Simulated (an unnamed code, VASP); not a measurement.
## One calculation of PbSe, two programs

Contents of INCAR:

```
PREC     = Accurate       # precision mode
ENCUT    = 520            # plane-wave cutoff, eV
EDIFF    = 1E-6           # SCF threshold, eV
ISMEAR   = 0              # smearing method
SIGMA    = 0.03           # smearing width, eV
LREAL    = False          # projectors in reciprocal space
LASPH    = True           # aspherical terms in the spheres
NELM     = 100            # most SCF steps
ALGO     = Normal         # electronic algorithm
ISIF     = 2              # what is computed and relaxed
LWAVE    = False          # write WAVECAR
LCHARG   = True           # write CHGCAR
GGA      = PE             # functional
IVDW     = 12             # dispersion correction
LELF     = True           # ELF
LVHAR    = True         
NBANDS   = 17             # bands
```

KPOINTS

```
Automatic mesh
0
Gamma
  10 10 10
```

File POSCAR:

```
PbSe
1.0
   -0.1686898036      2.7297077303      3.0670873374
    2.7297077303     -0.1686898036      3.0670873374
    2.5610179267      2.5610179267      0.0000000000
Pb Se
1 1
Direct
    0.0000000000      0.0000000000      0.0000000000
    0.5000000000      0.5000000000      0.5000000000
```

Input for the unnamed code:

```yaml
crystal:
  lattice:
    - [-0.1686898036, 2.7297077303, 3.0670873374]
    - [2.7297077303, -0.1686898036, 3.0670873374]
    - [2.5610179267, 2.5610179267, 0.0]
  atoms:
    - { symbol: Pb, position: [0.0, 0.0, 0.0] }
    - { symbol: Se, position: [0.5, 0.5, 0.5] }
basis:
  ecutwfc: 420
kpoints:
  mp_grid: { grid: [10, 10, 10] }
hamiltonian:
  xc: pbe
  dispersion: d3bj
scf:
  occupations: { method: gaussian, width: 0.03 }
output:
  forces: true
  stress: true
  eigenvalues: true
```

Change from the starting cell: engineering shear strain xy -0.1100, equal normal strain along x and y -0.1100.

Alike in both runs: task single point; functional PBE; dispersion D3(BJ); k mesh 10 × 10 × 10; occupations gaussian, width 0.03 eV; no spin polarisation.

```csv
,VASP,unnamed code
version,VASP 6.6.1,unnamed code
potentials or method,"VASP PAW PBE potentials, release 64 (Pb_d, Se)","scalar-relativistic, plane waves, PAW"
plane-wave cutoff (eV),520,420
valence electrons in the cell,20,30
```

|  | VASP | unnamed code | unnamed code less VASP |
| --- | --- | --- | --- |
| gap on the k mesh at the Fermi level (eV) | none | none | - |
| pressure (GPa) | 22.6 | 22.6 | -0.04 |
| traceless stress, the component that is largest in VASP (GPa) | -20.05 | -20.01 | +0.044 |

A gap of «none» marks a metal or a gap that the smearing closes. VASP's potentials hold 20 valence electrons a cell and the unnamed code's 30, so a difference there can come from the potentials and not from the codes.

Neither program's run includes spin-orbit coupling.

Time and hardware:

|  | unnamed code | VASP |
| --- | --- | --- |
| wall time | 4.2 s | not given |
| run on | 1 thread | 1 core |
| processor | Intel Xeon Platinum 8559C (Emerald Rapids) | Intel Xeon 6975P-C (Granite Rapids) |
| launch command | `dft run input.yaml --threads 1 --pin off --max-ram 2048MiB --backend cpu --events-out ev --progress --plain --runs-dir out` | `mpirun -np 1 vasp_std > vasp.out` |

Each time is that of a single run on a shared host, so it is rough. A run may also have computed things that aren't shown. The unnamed code was a development build.
